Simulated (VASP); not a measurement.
# Se (Im-3m) in VASP: a series of runs, part 2 of 2

VASP 6.6.1.

## (4) Single point, r2SCAN

This run uses another cell than the first one, of 20.34 Å³/atom.

The input, POSCAR:

```
Se
1.0
   -1.7195776932      1.7195776932      1.7195776932
    1.7195776932     -1.7195776932      1.7195776932
    1.7195776932      1.7195776932     -1.7195776932
Se
1
Direct
    0.0000000000      0.0000000000      0.0000000000
```

The input, INCAR.step1:

```
ALGO = Normal ; EDIFF = 1E-4
ENCUT = 520 ; GGA = PE
ISMEAR = -1 ; LASPH = True
LCHARG = False ; LREAL = False
LWAVE = True ; NBANDS = 9
NELM = 100 ; PREC = Accurate
SIGMA = 0.15
```

The input, INCAR.step2:

```
ALGO = Normal ; EDIFF = 1E-6
ENCUT = 520 ; ISIF = 2
ISMEAR = -1 ; ISTART = 1
LASPH = True ; LCHARG = False
LMIXTAU = True ; LREAL = False
LWAVE = False ; METAGGA = R2SCAN
NBANDS = 9 ; NELM = 100
PREC = Accurate ; SIGMA = 0.15
```

The input, KPOINTS:

```
k-points
0
Gamma
  20 20 20
```

Potentials or basis: VASP PAW PBE potentials, release 64 (Se).

On the command line:

```bash
$ cat potpaw_PBE.64/Se/POTCAR > POTCAR
$ cp INCAR.step1 INCAR
$ mpirun -np 1 vasp_std > vasp.out
$ cp INCAR.step2 INCAR
$ mpirun -np 1 vasp_std > vasp.out
```

OUTCAR:

```text
EDIFF = 1E-6
   ENCUT = 520
   ISIF = 2
   ISMEAR = -1
   ISTART = 1
   LASPH = True
   LREAL = False
   METAGGA = R2SCAN
   NELM = 100
   PREC = Accurate

 ion  position               nearest neighbor table
   1  0.000  0.000  0.000-

  LATTYP: Found a body centered cubic cell.
 ALAT       =     3.4391553864

  Lattice vectors:

 A1 = (  -1.7195776932,   1.7195776932,   1.7195776932)
 A2 = (   1.7195776932,  -1.7195776932,   1.7195776932)
 A3 = (   1.7195776932,   1.7195776932,  -1.7195776932)

Analysis of symmetry for initial positions (statically):
=====================================================================
 Subroutine PRICEL returns:
 Original cell was already a primitive cell.

 Routine SETGRP: Setting up the symmetry group for a
 body centered cubic supercell.

 Subroutine GETGRP returns: Found 48 space group operations
 (whereof 48 operations were pure point group operations)
 out of a pool of 48 trial point group operations.

The static configuration has the point symmetry O_h .

[... 153 lines left out ...]
  ---------------------------------------------------
  free energy    TOTEN  =       -13.61823908 eV

  energy without entropy =      -13.56636150  energy(sigma->0) =      -13.59230029

 E-fermi :   5.2732     XC(G=0): -11.0981

 val. band max:        5.2723102533   @ k =   0.2500   0.1500   0.1000
 cond. band min:       5.2757326444   @ k =  -0.3500   0.5000   0.2000
 fundamental gap:      0.0034223910
 Fermi energy:         5.2732405316

 k-point     1 :       0.0000    0.0000    0.0000
  band No.  band energies     occupation
      1     -11.5023      2.00000
      2       8.3551      0.00000
      3       8.3551      0.00000
      4       8.3551      0.00000
      5      17.7326      0.00000
      6      18.2096      0.00000
      7      18.2096      0.00000
      8      18.2096      0.00000
      9      21.6418      0.00000
[... 265 lines left out ...]
 k-point    24 :       0.2500    0.1000   -0.0000
  band No.  band energies     occupation
      1      -9.5070      2.00000
      2       1.7240      2.00000
      3       5.4710      0.42222
      4       7.3373      0.00000
      5      14.6932      0.00000
      6      15.8010      0.00000
      7      19.8885      0.00000
      8      22.8294      0.00000
      9      23.5622      0.00000

 [... further k-points ...]
[... 5 lines left out ...]
  --------------------------------------------------------------------------------------
  -------------------------------------------------------------------------------------
  Total       -0.0113266     -0.0113266     -0.0113266     -0.0000000     -0.0000000      0.0000000
  in kB       -0.8922466     -0.8922466     -0.8922466     -0.0000000     -0.0000000      0.0000000
  external PRESSURE =      -0.8922466 kB  Pullay stress =       0.0000000 kB

 VOLUME and BASIS-vectors are now :
 -----------------------------------------------------------------------------
  energy-cutoff  :      520.00
  volume of cell :       20.34
      direct lattice vectors                 reciprocal lattice vectors
    -1.719577693  1.719577693  1.719577693     0.000000000  0.290769066  0.290769066
     1.719577693 -1.719577693  1.719577693     0.290769066  0.000000000  0.290769066
     1.719577693  1.719577693 -1.719577693     0.290769066  0.290769066  0.000000000

 POSITION                                       TOTAL-FORCE (eV/Angst)
 -----------------------------------------------------------------------------------
      0.00000      0.00000      0.00000         0.000000     -0.000000      0.000000
 -----------------------------------------------------------------------------------
    total drift:                                0.000000     -0.000000     -0.000000

  FREE ENERGIE OF THE ION-ELECTRON SYSTEM (eV)
  ---------------------------------------------------
  free  energy   TOTEN  =       -13.6182390784 eV

  energy  without entropy=      -13.5663615014  energy(sigma->0) =      -13.59230029
```

OUTCAR.step1:

```text
EDIFF = 1E-4
   ENCUT = 520
   GGA = PE
   ISMEAR = -1
   LASPH = True
[... 503 lines left out ...]

 POSITION                                       TOTAL-FORCE (eV/Angst)
 -----------------------------------------------------------------------------------
      0.00000      0.00000      0.00000         0.000000     -0.000000     -0.000000
 -----------------------------------------------------------------------------------
    total drift:                                0.000000      0.000000      0.000000

  FREE ENERGIE OF THE ION-ELECTRON SYSTEM (eV)
  ---------------------------------------------------
  free  energy   TOTEN  =        -2.9445873458 eV

  energy  without entropy=       -2.8903381958  energy(sigma->0) =       -2.91746277
```

OSZICAR.step1:

```text
N       E                     dE             d eps       ncg     rms          rms(c)
DAV:   1     0.963329304698E+01    0.96333E+01   -0.29468E+03  4624   0.574E+02
DAV:   2    -0.266514712262E+01   -0.12298E+02   -0.11952E+02  6281   0.767E+01
DAV:   3    -0.294327619324E+01   -0.27813E+00   -0.27393E+00  5362   0.105E+01
DAV:   4    -0.294381782786E+01   -0.54163E-03   -0.54157E-03  6259   0.516E-01
DAV:   5    -0.294381818989E+01   -0.36203E-06   -0.36229E-06  5305   0.120E-02    0.307E+00
DAV:   6    -0.294379620557E+01    0.21984E-04   -0.25362E-03  5315   0.277E-01    0.181E+00
DAV:   7    -0.294456973697E+01   -0.77353E-03   -0.44354E-03  5063   0.374E-01    0.681E-02
DAV:   8    -0.294458734581E+01   -0.17609E-04   -0.13182E-04  4920   0.690E-02
   1 F= -.29445873E+01 E0= -.29174628E+01  d E =-.542491E-01
```

Run time: 2 min. Hardware: 1 thread of Intel Xeon Platinum 8259CL at 2.50GHz (Skylake/Cascade Lake), shared host; peak memory 0.17 GiB.

What came out:

| Property | Result |
| --- | --- |
| Free energy | -13.6182 eV |
| Pressure | -0.1 GPa |
| Band gap on the k mesh | zero (bands 3 and 4 overlap by 6.90 eV) |

Caveat: the PAW data sets were made with another functional, which shifts forces and pressure a little.

## (5) Relaxation of cell and atoms, r2SCAN

This run uses another cell than the first one, of 20.25 Å³/atom.

The input, POSCAR:

```
Se
1.0
   -1.7171945328      1.7171945328      1.7171945328
    1.7171945328     -1.7171945328      1.7171945328
    1.7171945328      1.7171945328     -1.7171945328
Se
1
Direct
    0.0000000000      0.0000000000      0.0000000000
```

The input, INCAR.step1:

```
  ALGO = Normal
  EDIFF = 1E-4
  ENCUT = 600
  GGA = PE
  ISMEAR = -1
  LASPH = True
  LCHARG = False
  LREAL = False
  LWAVE = True
  NELM = 100
  PREC = Accurate
  SIGMA = 0.15
```

The input, INCAR.step2:

```
  ALGO = Normal
  EDIFF = 1E-6
  EDIFFG = -0.001
  ENCUT = 600
  IBRION = 2
  ISIF = 3
  ISMEAR = -1
  ISTART = 1
  LASPH = True
  LCHARG = False
  LMIXTAU = True
  LREAL = False
  LWAVE = False
  METAGGA = R2SCAN
  NELM = 100
  NSW = 80
  PREC = Accurate
  SIGMA = 0.15
```

KPOINTS is that of step 4.

On the command line:

```bash
$ cat potpaw_PBE.64/Se/POTCAR > POTCAR
$ cp INCAR.step1 INCAR
$ mpirun -np 1 vasp_std > vasp.out
$ cp INCAR.step2 INCAR
$ mpirun -np 1 vasp_std > vasp.out
```

Wall time 3.4 min (1 thread of Intel Xeon Platinum 8259CL at 2.50GHz (Skylake/Cascade Lake), shared host); peak memory 0.18 GiB.

The run converged. Its results:

| Item | Value |
| --- | --- |
| Free energy | -13.6187 eV |
| Relaxed volume | 20.31 Å³/atom |
| Relaxed cell | a = 2.977 Å, b = 2.977 Å, c = 2.977 Å, α = 109.47°, β = 109.47°, γ = 109.47° |
| Space group after relaxing (to 0.1 Å) | Im-3m (No. 229) |
| Energy gained by relaxing | 0.0 meV/atom |
| Ionic steps | 3 |
| Pressure after relaxing | 0.0 GPa |
| Band gap on the k mesh | zero (bands 3 and 4 overlap by 6.92 eV) |

Final structure:
```
Se
1.0
    -1.71887    1.71887    1.71887
     1.71887   -1.71887    1.71887
     1.71887    1.71887   -1.71887
Se
1
Direct
  0.00000 0.00000 0.00000
```

Levels at points of the mesh, in eV from the Fermi level:
| k point | band 1 | band 2 | band 3 | band 4 | band 5 | band 6 |
| --- | --- | --- | --- | --- | --- | --- |
| (0.00, 0.00, 0.00) | -16.79 | 3.09 | 3.09 | 3.09 | 12.48 | 12.94 |
| (0.50, 0.00, 0.00) | -13.20 | -6.86 | -0.04 | 2.28 | 7.67 | 8.85 |
| (0.50, 0.50, 0.50) | -10.66 | -3.43 | -3.43 | -3.43 | 4.72 | 4.72 |

Caveat: the PAW data sets were made with another functional, which shifts forces and pressure a little.

## (6) Single point, r2SCAN

This run uses another cell than the first one, of 10.87 Å³/atom.

The input, POSCAR:

```
Se
1.0
   -1.3954063179      1.3954063179      1.3954063179
    1.3954063179     -1.3954063179      1.3954063179
    1.3954063179      1.3954063179     -1.3954063179
Se
1
Direct
    0.0000000000      0.0000000000      0.0000000000
```

The input, INCAR.step1:

```
SYSTEM = Se
ALGO = Normal ; EDIFF = 1E-5
ENCUT = 550 ; GGA = PE
GGA_COMPAT = .FALSE. ; ISMEAR = -1
LASPH = .TRUE. ; LCHARG = .FALSE.
LREAL = .FALSE. ; LWAVE = .TRUE.
NBANDS = 9 ; NELM = 120
PREC = Accurate ; SIGMA = 0.1
```

The input, INCAR.step2:

```
SYSTEM = Se
ALGO = Normal ; EDIFF = 1E-6
ENCUT = 550 ; GGA_COMPAT = .FALSE.
ISIF = 2 ; ISMEAR = -1
ISTART = 1 ; LASPH = .TRUE.
LCHARG = .FALSE. ; LMIXTAU = .TRUE.
LREAL = .FALSE. ; LWAVE = .FALSE.
METAGGA = R2SCAN ; NBANDS = 9
NELM = 120 ; PREC = Accurate
SIGMA = 0.1
```

The input, KPOINTS:

```
k-points
0
G
  20 20 20
  0 0 0
```

Potentials or basis: VASP PAW PBE potentials, release 64 (Se).

On the command line:

```bash
$ cat potpaw_PBE.64/Se/POTCAR > POTCAR
$ cp INCAR.step1 INCAR
$ mpirun -np 1 vasp_std > vasp.out
$ cp INCAR.step2 INCAR
$ mpirun -np 1 vasp_std > vasp.out
```

Run time: 98 s. Hardware: 1 thread of Intel Xeon 8481C, shared host; peak memory 0.14 GiB.

It converged, with:

| Quantity | Value |
| --- | --- |
| Free energy | -10.4529 eV |
| Pressure | 186.4 GPa |
| Band gap on the k mesh | zero (bands 3 and 4 overlap by 17.09 eV) |

Levels at points of the mesh, in eV from the Fermi level:
```tsv
k point	band 1	band 2	band 3	band 4	band 5	band 6
(0.00, 0.00, 0.00)	-25.44	8.11	8.11	8.11	14.55	14.55
(0.50, 0.00, 0.00)	-16.42	-14.17	0.43	4.37	7.51	8.78
(0.50, 0.50, 0.50)	-7.87	-7.01	-7.01	-7.01	0.37	0.37
```

Caveat: the cell stands under pressure; the PAW data sets were made with another functional, which shifts forces and pressure a little.

## (7) The runs side by side

```csv
task,cell,k mesh,cutoff (eV),smearing,gap on the mesh (eV),pressure (GPa)
relaxation of cell and atoms,"relaxed to 185 GPa from a = 2.415 Å, angles 109.5°, 1 atom",10 × 10 × 10,550,gaussian 0.1 eV,none,185.0
single point,"a = 2.415 Å, angles 109.5°, 1 atom",8 × 8 × 8,550,gaussian 0.1 eV,none,185.4
single point,"a = 2.978 Å, angles 109.5°, 1 atom",20 × 20 × 20,520,fermi-dirac 0.15 eV,none,-0.1
relaxation of cell and atoms,"relaxed from a = 2.974 Å, angles 109.5°, 1 atom",20 × 20 × 20,600,fermi-dirac 0.15 eV,none,0.0
single point,"a = 2.417 Å, angles 109.5°, 1 atom",20 × 20 × 20,550,fermi-dirac 0.1 eV,none,186.4
```

Alike in all rows: level r2SCAN; potentials or basis VASP PAW PBE potentials, release 64 (Se); no spin polarisation.

Caveats: some runs use coarse meshes; the PAW data sets were made with another functional, which shifts forces and pressure a little; the cell is relaxed towards a set pressure, so the run minimises the enthalpy, not the energy (at least some runs); the cell stands under pressure (at least some runs).

Total energies depend on the potentials used, so only differences within one code and one set of settings carry meaning.

The gap in the log of VASP goes by the Fermi energy; the results here count the filled bands.